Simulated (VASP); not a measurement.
# LiF (Fm-3m) in VASP: further runs, part 2 of 2

VASP 6.6.1. The steps go on from the part before.

## 3. Single point, LDA (7.91 Å³/atom)

This run uses another cell than the first one, of 7.91 Å³/atom.

File INCAR:

```
SYSTEM = LiF
  PREC = Accurate
  ENCUT = 750
  EDIFF = 1E-6
  ISMEAR = 0
  SIGMA = 0.02
  LREAL = .FALSE.
  LASPH = .TRUE.
  NELM = 120
  ALGO = Normal
  ISIF = 2
  LWAVE = .FALSE.
  LCHARG = .TRUE.
  LELF = .TRUE.
  LVHAR = .TRUE.
  NBANDS = 12
  GGA_COMPAT = .FALSE.
```

File KPOINTS:

```
regular mesh
0
G
  10 10 10
  0 0 0
```

File POSCAR:

```
LiF
1.0
    0.0000000000      1.9927694239      1.9927694239
    1.9927694239      0.0000000000      1.9927694239
    1.9927694239      1.9927694239      0.0000000000
Li F
1 1
Direct
    0.0000000000      0.0000000000      0.0000000000
    0.5000000000      0.5000000000      0.5000000000
```

Potentials or basis: VASP PAW LDA potentials, release 64 (Li_sv, F).

The run is started by

```bash
$ cat potpaw_LDA.64/Li_sv/POTCAR potpaw_LDA.64/F/POTCAR > POTCAR
$ mpirun -np 1 vasp_std > vasp.out
```

OUTCAR:

```text
SYSTEM = LiF
   PREC = Accurate
   ENCUT = 750
   EDIFF = 1E-6
   ISMEAR = 0
   LREAL = .FALSE.
   LASPH = .TRUE.
   NELM = 120
   ISIF = 2

 ion  position               nearest neighbor table
   1  0.000  0.000  0.000-   2 1.99   2 1.99   2 1.99   2 1.99   2 1.99   2 1.99
   2  0.500  0.500  0.500-   1 1.99   1 1.99   1 1.99   1 1.99   1 1.99   1 1.99

  LATTYP: Found a face centered cubic cell.
 ALAT       =     3.9855388478

  Lattice vectors:

 A1 = (   0.0000000000,   1.9927694239,   1.9927694239)
 A2 = (   1.9927694239,   0.0000000000,   1.9927694239)
 A3 = (   1.9927694239,   1.9927694239,   0.0000000000)

Analysis of symmetry for initial positions (statically):
=====================================================================
 Subroutine PRICEL returns:
 Original cell was already a primitive cell.

 Routine SETGRP: Setting up the symmetry group for a
 face centered cubic supercell.

 Subroutine GETGRP returns: Found 48 space group operations
 (whereof 48 operations were pure point group operations)
 out of a pool of 48 trial point group operations.

The static configuration has the point symmetry O_h .

Analysis of symmetry for dynamics (positions and initial velocities):
=====================================================================
 Subroutine PRICEL returns:
 Original cell was already a primitive cell.

 Routine SETGRP: Setting up the symmetry group for a
 face centered cubic supercell.

 Subroutine GETGRP returns: Found 48 space group operations
 (whereof 48 operations were pure point group operations)
 out of a pool of 48 trial point group operations.

The dynamic configuration has the point symmetry O_h .

 Subroutine INISYM returns: Found 48 space group operations
 (whereof 48 operations are pure point group operations),
 and found     1 'primitive' translations

----------------------------------------------------------------------------------------

                                     Primitive cell

  volume of cell :      15.8271

  direct lattice vectors                    reciprocal lattice vectors
     0.000000000  1.992769424  1.992769424    -0.250907101  0.250907101  0.250907101
     1.992769424  0.000000000  1.992769424     0.250907101 -0.250907101  0.250907101
     1.992769424  1.992769424  0.000000000     0.250907101  0.250907101 -0.250907101

  length of vectors
     2.818201546  2.818201546  2.818201546     0.434583848  0.434583848  0.434583848

  position of ions in fractional coordinates (direct lattice)
     0.000000000  0.000000000  0.000000000
     0.500000000  0.500000000  0.500000000

  ion indices of the primitive-cell ions
   primitive index   ion index
                 1           1
                 2           2

----------------------------------------------------------------------------------------

 KPOINTS: regular mesh

Automatic generation of k-mesh.
 Grid dimensions read from file:
 generate k-points for:   10   10   10

 Generating k-lattice:

  Cartesian coordinates                     Fractional coordinates (reciprocal lattice)
    -0.025090710  0.025090710  0.025090710     0.100000000  0.000000000  0.000000000
     0.025090710 -0.025090710  0.025090710     0.000000000  0.100000000  0.000000000
     0.025090710  0.025090710 -0.025090710     0.000000000  0.000000000  0.100000000

  Length of vectors
[... 39 lines left out ...]
   total plane-waves  NPLWV =  21952
   dimension x,y,z NGX =    28 NGY =   28 NGZ =   28
   dimension x,y,z NGXF=    56 NGYF=   56 NGZF=   56
   ions per type =               1   1
   NGX,Y,Z   is equivalent  to a cutoff of  16.52, 16.52, 16.52 a.u.
   NGXF,Y,Z  is equivalent  to a cutoff of  33.03, 33.03, 33.03 a.u.
 SYSTEM =  LiF
   PREC   = accura    normal or accurate (medium, high low for compatibility)
   ISTART =      0    job   : 0-new  1-cont  2-samecut
   ICHARG =      2    charge: 1-file 2-atom 10-const
   ISPIN  =      1    spin polarized calculation?
   LNONCOLLINEAR =      F non collinear calculations
   LSORBIT =      F    spin-orbit coupling
   LASPH  =      T    aspherical Exc in radial PAW
   ENCUT  =  750.0 eV  55.12 Ry    7.42 a.u.   6.29  6.29  6.29*2*pi/ulx,y,z
   NELM   =    120;   NELMIN=  2; NELMDL= -5     # of ELM steps
   EDIFF  = 0.1E-05   stopping-criterion for ELM
   LREAL  =      F    real-space projection
   EDIFFG = 0.1E-04   stopping-criterion for IOM
   NSW    =      0    number of steps for IOM
   IBRION =     -1    ionic relax: 0-MD 1-quasi-New 2-CG
   NFREE  =      0    steps in history (QN), initial steepest desc. (CG)
   ISIF   =      2    stress and relaxation
   ISYM   =      2    0-nonsym 1-usesym 2-fastsym
   POTIM  = 0.5000    time-step for ionic-motion
   TEBEG  =    0.0;   TEEND  =   0.0 temperature during run
   PSTRESS=    0.0 pullay stress
   NELECT =      10.0000    total number of electrons
   NUPDOWN=      -1.0000    fix difference up-down
   EMIN   =  10.00;   EMAX   =-10.00  energy-range for DOS
   EFERMI =   0.00;   METHOD = LEGACY
   ISMEAR =     0;   SIGMA  =   0.02  broadening in eV -4-tet -1-fermi 0-gaus
   EFERMI_NEDOS =   21; number of points for ismear=-14 and -15
   IALGO  =     38    algorithm
   IMIX   =      4    mixing-type and parameters
     AMIX     =   0.40;   BMIX     =  1.00
     AMIX_MAG =   1.60;   BMIX_MAG =  1.00
  volume/ion in A,a.u.               =       7.91        53.40
  Fermi-wavevector in a.u.,A,eV,Ry     =   1.404778  2.654646 26.849764  1.973402
  Thomas-Fermi vector in A             =   2.527306
   LORBIT       =      0    0 simple, 1 ext, 2 COOP (PROOUT), +10 PAW based schemes
   GGA     = CA    functional components
   LHFCALC =     F    Hartree Fock is set to
   AEXX    =    0.0000 exact exchange contribution
   IVDW    =     0    specifies the selected vdW correction
   LEPSILON=     F    determine dielectric tensor
   LRPA    =     F    only Hartree local field effects (RPA)
 non-spin polarized calculation
 Gauss-broadening in eV      SIGMA  =   0.02
  energy-cutoff  :      750.00
  volume of cell :       15.83
 maximum number of plane-waves:       754
 NGX is ok and might be reduce to    28

 number of electron      10.0000004 magnetization

 Free energy of the ion-electron system (eV)
  ---------------------------------------------------
  ext. energy  EPLUGINS =         0.00000000
  ---------------------------------------------------
  free energy    TOTEN  =       -10.49393283 eV

  energy without entropy =      -10.49393283  energy(sigma->0) =      -10.49393283

 E-fermi :  -0.9615     XC(G=0): -10.8284

 val. band max:       -1.1087564511   @ k =   0.0000   0.0000   0.0000
 cond. band min:       8.0087100055   @ k =   0.0000   0.0000   0.0000
 fundamental gap:      9.1174664566
 Fermi energy:        -0.9615291847

 k-point     1 :       0.0000    0.0000    0.0000
  band No.  band energies     occupation
      1     -40.7813      2.00000
      2     -20.7640      2.00000
      3      -1.1088      2.00000
      4      -1.1088      2.00000
      5      -1.1088      2.00000
      6       8.0087      0.00000
      7      22.7668      0.00000
      8      22.7668      0.00000
      9      22.7668      0.00000
     10      23.1182      0.00000
     11      23.1182      0.00000
     12      23.1182      0.00000
[... 331 lines left out ...]
 k-point    24 :       0.4000    0.3000    0.0000
  band No.  band energies     occupation
      1     -40.7006      2.00000
      2     -20.1763      2.00000
      3      -3.6035      2.00000
      4      -2.0538      2.00000
      5      -1.9323      2.00000
      6      11.9308      0.00000
      7      15.4392      0.00000
      8      17.3692      0.00000
      9      18.9284      0.00000
     10      20.0095      0.00000
     11      33.2294      0.00000
     12      33.9846      0.00000

 [... further k-points ...]

------------------------ aborting loop because EDIFF is reached ----------------------------------------

  FORCE on cell =-STRESS in cart. coord.  units (eV):
  Direction    XX          YY          ZZ          XY          YZ          ZX
  --------------------------------------------------------------------------------------
  -------------------------------------------------------------------------------------
  Total       -0.4905584     -0.4905584     -0.4905584      0.0000000      0.0000000     -0.0000000
  in kB      -49.6592486    -49.6592486    -49.6592486      0.0000000      0.0000000     -0.0000000
  external PRESSURE =     -49.6592486 kB  Pullay stress =       0.0000000 kB

 VOLUME and BASIS-vectors are now :
 -----------------------------------------------------------------------------
  energy-cutoff  :      750.00
  volume of cell :       15.83
      direct lattice vectors                 reciprocal lattice vectors
     0.000000000  1.992769424  1.992769424    -0.250907101  0.250907101  0.250907101
     1.992769424  0.000000000  1.992769424     0.250907101 -0.250907101  0.250907101
     1.992769424  1.992769424  0.000000000     0.250907101  0.250907101 -0.250907101

 POSITION                                       TOTAL-FORCE (eV/Angst)
 -----------------------------------------------------------------------------------
      0.00000      0.00000      0.00000         0.000000      0.000000     -0.000000
      1.99277      1.99277      1.99277        -0.000000     -0.000000      0.000000
 -----------------------------------------------------------------------------------
    total drift:                                0.000000      0.000000      0.000000

  FREE ENERGIE OF THE ION-ELECTRON SYSTEM (eV)
  ---------------------------------------------------
  free  energy   TOTEN  =       -10.4939328319 eV

  energy  without entropy=      -10.4939328319  energy(sigma->0) =      -10.49393283
```

stdout:

```text
POSCAR found type information on POSCAR LiF
 POSCAR found :  2 types and       2 ions
 scaLAPACK will be used
 LDA part: xc-table for (Slater(with rela. corr.)+CA(PZ))
 , standard interpolation
 POSCAR, INCAR and KPOINTS ok, starting setup
 FFT: planning ... GRIDC
 FFT: planning ... GRID_SOFT
 FFT: planning ... GRID
 WAVECAR not read
 entering main loop
```

Wall time 14 s (1 thread of Intel Xeon 8481C, shared host); peak memory 0.14 GiB.

Results:

| Quantity | Value |
| --- | --- |
| Free energy | -10.4939 eV |
| Pressure | -5.0 GPa |
| Band gap on the k mesh | 9.12 eV |

Caveat: the cell stands under tension.

## 4. Single point, LDA (8.14 Å³/atom)

This run uses another cell than the first one, of 8.14 Å³/atom.

File INCAR:

```
SYSTEM = LiF
ALGO = Normal
EDIFF = 1E-6
ENCUT = 750
GGA = CA
GGA_COMPAT = .False.
ISIF = 2
ISMEAR = 0
LASPH = .True.
LCHARG = .False.
LREAL = .False.
LWAVE = .False.
NBANDS = 12
NELM = 120
PREC = Accurate
SIGMA = 0.02
```

File KPOINTS:

```
k-points
0
Gamma
  10 10 10
  0 0 0
```

File POSCAR:

```
LiF
1.0
    0.0000000000      2.0113945167      2.0113945167
    2.0113945167      0.0000000000      2.0113945167
    2.0113945167      2.0113945167      0.0000000000
Li F
1 1
Direct
    0.0000000000      0.0000000000      0.0000000000
    0.5000000000      0.5000000000      0.5000000000
```

The run is started by

```bash
$ cat potpaw_LDA.64/Li_sv/POTCAR potpaw_LDA.64/F/POTCAR > POTCAR
$ mpirun -np 1 vasp_std > vasp.out
```

It took 13 s on 1 thread of Intel Xeon 8481C, shared host; peak memory 0.14 GiB.

Results (log left out):

* Free energy: -10.4790 eV
* Pressure: -6.7 GPa
* Band gap on the k mesh: 8.86 eV

Levels at points of the mesh, in eV from the valence-band top:
| k point | band 1 | band 2 | band 3 | band 4 | band 5 | band 6 | band 7 | band 8 | band 9 | band 10 |
| --- | --- | --- | --- | --- | --- | --- | --- | --- | --- | --- |
| (0.00, 0.00, 0.00) | -39.73 | -19.58 | 0.00 | 0.00 | 0.00 | 8.86 | 23.52 | 23.52 | 23.52 | 23.95 |
| (0.50, 0.00, 0.00) | -39.66 | -19.12 | -2.59 | -0.23 | -0.23 | 10.40 | 16.41 | 18.46 | 18.46 | 29.95 |
| (0.50, 0.50, 0.00) | -39.64 | -18.83 | -3.13 | -1.04 | -1.04 | 14.45 | 16.06 | 17.17 | 19.81 | 19.81 |

Caveat: the cell stands under tension.

## 5. Single point, LDA (7.69 Å³/atom)

This run uses another cell than the first one, of 7.69 Å³/atom.

File INCAR:

```
PREC = Accurate
ENCUT = 750
EDIFF = 1E-6
ISMEAR = 0
SIGMA = 0.02
LREAL = F
LASPH = T
NELM = 120
ALGO = Normal
ISIF = 2
LWAVE = F
LCHARG = T
LELF = T
LVHAR = T
NBANDS = 12
GGA_COMPAT = F
```

File KPOINTS:

```
regular mesh
0
Gamma
  10 10 10
```

File POSCAR:

```
LiF
1.0
    0.0000000000      1.9737895142      1.9737895142
    1.9737895142      0.0000000000      1.9737895142
    1.9737895142      1.9737895142      0.0000000000
Li F
1 1
Direct
    0.0000000000      0.0000000000      0.0000000000
    0.5000000000      0.5000000000      0.5000000000
```

Potentials or basis: VASP PAW LDA potentials, release 64 (Li_sv, F).

The run is started by

```bash
$ cat potpaw_LDA.64/Li_sv/POTCAR potpaw_LDA.64/F/POTCAR > POTCAR
$ mpirun -np 1 vasp_std > vasp.out
```

OUTCAR:

```text
PREC = Accurate
   ENCUT = 750
   EDIFF = 1E-6
   ISMEAR = 0
   LREAL = F
   LASPH = T
   NELM = 120
   ISIF = 2

 ion  position               nearest neighbor table
   1  0.000  0.000  0.000-   2 1.97   2 1.97   2 1.97   2 1.97   2 1.97   2 1.97
   2  0.500  0.500  0.500-   1 1.97   1 1.97   1 1.97   1 1.97   1 1.97   1 1.97

  LATTYP: Found a face centered cubic cell.
 ALAT       =     3.9475790284

  Lattice vectors:

 A1 = (   0.0000000000,   1.9737895142,   1.9737895142)
[... 546 lines left out ...]

------------------------ aborting loop because EDIFF is reached ----------------------------------------

  FORCE on cell =-STRESS in cart. coord.  units (eV):
  Direction    XX          YY          ZZ          XY          YZ          ZX
  --------------------------------------------------------------------------------------
  -------------------------------------------------------------------------------------
  Total       -0.2804675     -0.2804675     -0.2804675      0.0000000      0.0000000     -0.0000000
  in kB      -29.2186864    -29.2186864    -29.2186864      0.0000000      0.0000000     -0.0000000
  external PRESSURE =     -29.2186864 kB  Pullay stress =       0.0000000 kB

 VOLUME and BASIS-vectors are now :
 -----------------------------------------------------------------------------
  energy-cutoff  :      750.00
  volume of cell :       15.38
      direct lattice vectors                 reciprocal lattice vectors
     0.000000000  1.973789514  1.973789514    -0.253319818  0.253319818  0.253319818
     1.973789514  0.000000000  1.973789514     0.253319818 -0.253319818  0.253319818
     1.973789514  1.973789514  0.000000000     0.253319818  0.253319818 -0.253319818

 POSITION                                       TOTAL-FORCE (eV/Angst)
 -----------------------------------------------------------------------------------
      0.00000      0.00000      0.00000         0.000000      0.000000      0.000000
      1.97379      1.97379      1.97379        -0.000000     -0.000000     -0.000000
 -----------------------------------------------------------------------------------
    total drift:                                0.000000      0.000000      0.000000

  FREE ENERGIE OF THE ION-ELECTRON SYSTEM (eV)
  ---------------------------------------------------
  free  energy   TOTEN  =       -10.5035036224 eV

  energy  without entropy=      -10.5035036224  energy(sigma->0) =      -10.50350362
```

stdout:

```text
POSCAR found type information on POSCAR LiF
 POSCAR found :  2 types and       2 ions
 scaLAPACK will be used
 LDA part: xc-table for (Slater(with rela. corr.)+CA(PZ))
 , standard interpolation
 POSCAR, INCAR and KPOINTS ok, starting setup
 FFT: planning ... GRIDC
 FFT: planning ... GRID_SOFT
 FFT: planning ... GRID
 WAVECAR not read
 entering main loop
```

Run time: 14 s. Hardware: 1 thread of Intel Xeon 8481C, shared host; peak memory 0.14 GiB.

Results:

```yaml
Free_energy: -10.5035 eV
Pressure: -2.9 GPa
Band_gap_on_the_k_mesh: 9.39 eV
```

Levels at points of the mesh, in eV from the valence-band top:
| k point | band 2 | band 3 | band 4 | band 5 | band 6 | band 7 | band 8 | band 9 |
| --- | --- | --- | --- | --- | --- | --- | --- | --- |
| (0.00, 0.00, 0.00) | -19.74 | 0.00 | 0.00 | 0.00 | 9.39 | 24.25 | 24.25 | 24.25 |
| (0.50, 0.00, 0.00) | -19.24 | -2.77 | -0.25 | -0.25 | 10.69 | 17.09 | 18.89 | 18.89 |
| (0.50, 0.50, 0.00) | -18.90 | -3.39 | -1.13 | -1.13 | 14.99 | 16.32 | 17.86 | 20.47 |

A k mesh can miss the band edges. As with any semilocal functional, this LDA gap is likely too small.

## 6. Overview

```csv
cell,gap on the mesh (eV),pressure (GPa)
"a = 2.708 Å, angles 60.0°, 2 atoms",10.33,5.6
"a = 2.818 Å, angles 60.0°, 2 atoms",9.12,-5.0
"a = 2.845 Å, angles 60.0°, 2 atoms",8.86,-6.7
"a = 2.791 Å, angles 60.0°, 2 atoms",9.39,-2.9
```

Alike in all rows: task single point; level LDA; potentials or basis VASP PAW LDA potentials, release 64 (Li_sv, F); no spin polarisation; k mesh 10 × 10 × 10; cutoff (eV) 750; smearing gaussian 0.02 eV.

Caveats: the cell stands under tension (at least some runs); the cell stands under pressure (at least some runs).

Total energies depend on the potentials used, so only differences within one code and one set of settings carry meaning.
